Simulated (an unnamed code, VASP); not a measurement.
# Two plane-wave programs on WS2

The input INCAR:

```
PREC = Accurate
ENCUT = 400
EDIFF = 1E-6
ISMEAR = 0
SIGMA = 0.04
LREAL = False
LASPH = True
NELM = 120
ALGO = Normal
ISIF = 2
LWAVE = False
LCHARG = True
LDIPOL = True
IDIPOL = 3
DIPOL = 0.5 0.5 0.429
GGA = PS
IVDW = 13
LELF = True
LVHAR = True
LVACPOTAV = True
NBANDS = 20
GGA_COMPAT = False
NELMDL = -8
```

The input KPOINTS:

```
Automatic mesh
0
Gamma
  12 12 1
```

The input POSCAR:

```
WS2
1.0
    3.1307378607      0.0000000000      0.0000000000
   -1.5653689303      2.7112985199      0.0000000000
    0.0000000000      0.0000000000     21.3400000000
S W
2 1
Direct
    0.6666666667      0.3333333333      0.3553877103
    0.6666666667      0.3333333333      0.5025400037
    0.3333333333      0.6666666667      0.4289939792
```

Input for the unnamed code:

```yaml
crystal:
  lattice:
    - [3.1307378607, 0.0, 0.0]
    - [-1.5653689303, 2.7112985199, 0.0]
    - [0.0, 0.0, 21.34]
  atoms:
    - { symbol: S, position: [0.6666666667, 0.3333333333, 0.3553877103] }
    - { symbol: W, position: [0.3333333333, 0.6666666667, 0.4289939792] }
    - { symbol: S, position: [0.6666666667, 0.3333333333, 0.5025400037] }
basis:
  ecutwfc: 420
kpoints:
  mp_grid: { grid: [12, 12, 1] }
hamiltonian:
  xc: pbesol
  dispersion: d4
  pseudopotentials: { kind: paw, paw: { folder: soft_1 } }
scf:
  occupations: { method: gaussian, width: 0.04 }
  n_extra_bands: 7
  max_iter: 160
output:
  forces: true
  eigenvalues: true
efield:
  axis: 3
  dipole_correction: true
```

Alike in both runs: task single point; functional PBEsol; dispersion D4; k mesh 12 × 12 × 1; occupations gaussian, width 0.04 eV; no spin polarisation.

|  | VASP | unnamed code |
| --- | --- | --- |
| version | VASP 6.6.1 | unnamed code |
| potentials or method | VASP PAW PBE potentials, release 64 (S, W_sv) | scalar-relativistic, plane waves, PAW |
| plane-wave cutoff (eV) | 400 | 420 |
| valence electrons in the cell | 26 | 26 |

```tsv
	VASP	unnamed code	unnamed code less VASP
gap on the k mesh at the Fermi level (eV)	2.00	2.00	0.000
least direct gap on the mesh (eV)	2.01	2.00	-0.004
rms of the force components (eV/Å)	0.014	0.009	-0.0050
```

VASP's potentials were made for PBE, not for PBEsol, and the unnamed code warns of the same on its side.

Spin-orbit coupling is off throughout.

Run times:

- unnamed code: 1.5 s of wall time on 2 threads of an AMD EPYC 9R45 (Zen 5), started by `dft run input.yaml --threads 2 --pin off --max-ram 5120MiB --backend cpu --events-out ev --progress --plain --runs-dir out`.

Each time is that of a single run on a shared host, so it is rough. A time includes anything else that the run computed. The unnamed code was a development build. These times show the scale of the cost.
